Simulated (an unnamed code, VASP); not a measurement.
**One calculation of WS2, two programs**

```xyz
36
Lattice="-3.1830 -5.5130 0.0000 3.1830 -5.5130 0.0000 -1.5915 -2.7565 28.5322" Properties=species:S:1:pos:R:3 pbc="T T T"
W    -1.5915  -10.1072   18.8109
W     0.0000   -7.3507   18.8109
W    -3.1830   -7.3507   18.8109
W    -1.5915   -4.5942   18.8109
W    -3.1830   -9.1884   25.2662
W    -1.5915   -6.4319   25.2662
W    -1.5915  -11.9449   25.2662
W     0.0000   -9.1884   25.2662
W    -1.5915   -6.4319   12.3933
W     0.0000   -3.6754   12.3933
W     0.0000   -9.1884   12.3933
W     1.5915   -6.4319   12.3933
S    -1.5915  -10.1072   26.8256
S     0.0000   -7.3507   26.8256
S    -3.1830   -7.3507   26.8256
S    -1.5915   -4.5942   26.8256
S    -1.5915  -10.1072   13.9531
S     0.0000   -7.3507   13.9531
S    -3.1830   -7.3507   13.9531
S    -1.5915   -4.5942   13.9531
S    -3.1830   -9.1884   20.3706
S    -1.5915   -6.4319   20.3706
S    -1.5915  -11.9449   20.3706
S     0.0000   -9.1884   20.3706
S    -1.5915  -10.1072   23.7059
S     0.0000   -7.3507   23.7059
S    -3.1830   -7.3507   23.7059
S    -1.5915   -4.5942   23.7059
S    -1.5915  -10.1072   10.8340
S     0.0000   -7.3507   10.8340
S    -3.1830   -7.3507   10.8340
S    -1.5915   -4.5942   10.8340
S    -1.5915   -6.4319   17.2513
S     0.0000   -3.6754   17.2513
S     0.0000   -9.1884   17.2513
S     1.5915   -6.4319   17.2513
```

Alike in both runs: task single point; functional PBE; k mesh 2 × 2 × 2; occupations gaussian, width 0.05 eV; no spin polarisation.

|  | VASP | unnamed code |
| --- | --- | --- |
| version | VASP 6.6.1 | unnamed code |
| potentials or method | VASP PAW PBE potentials, release 64 (W_sv, S) | scalar-relativistic, plane waves, PAW |
| plane-wave cutoff (eV) | 520 | 420 |
| valence electrons in the cell | 312 | 312 |

The unnamed code gave:

```
gap on the k mesh at the Fermi level (eV) : 1.69
rms of the force components (eV/Å)        : 0.082
```

Question: Which values does VASP return?

Answer: gap on the k mesh at the Fermi level (eV): 1.70; rms of the force components (eV/Å): 0.083.

Atom by atom the forces differ by 0.001 eV/Å (rms over components).

The k mesh is coarse, so the values compare programs but aren't converged. Neither program's run includes spin-orbit coupling.

How long it took:

|  | VASP | unnamed code |
| --- | --- | --- |
| wall time | not given | 35 s |
| run on | 1 MPI rank | 4 threads |
| processor | AMD EPYC 7R13 (Zen 3) | Arm Neoverse N1 |
| GPUs | 1 NVIDIA H100 GPU | none |
| launch command | `mpirun -np 1 vasp_std > vasp.out` | `dft run input.yaml --threads 4 --pin off --max-ram 10240MiB --backend cpu --events-out ev --progress --plain --runs-dir out` |

Each run was timed once on a shared host, so it is rough. A time includes anything else that the run computed. The unnamed code was a development build.
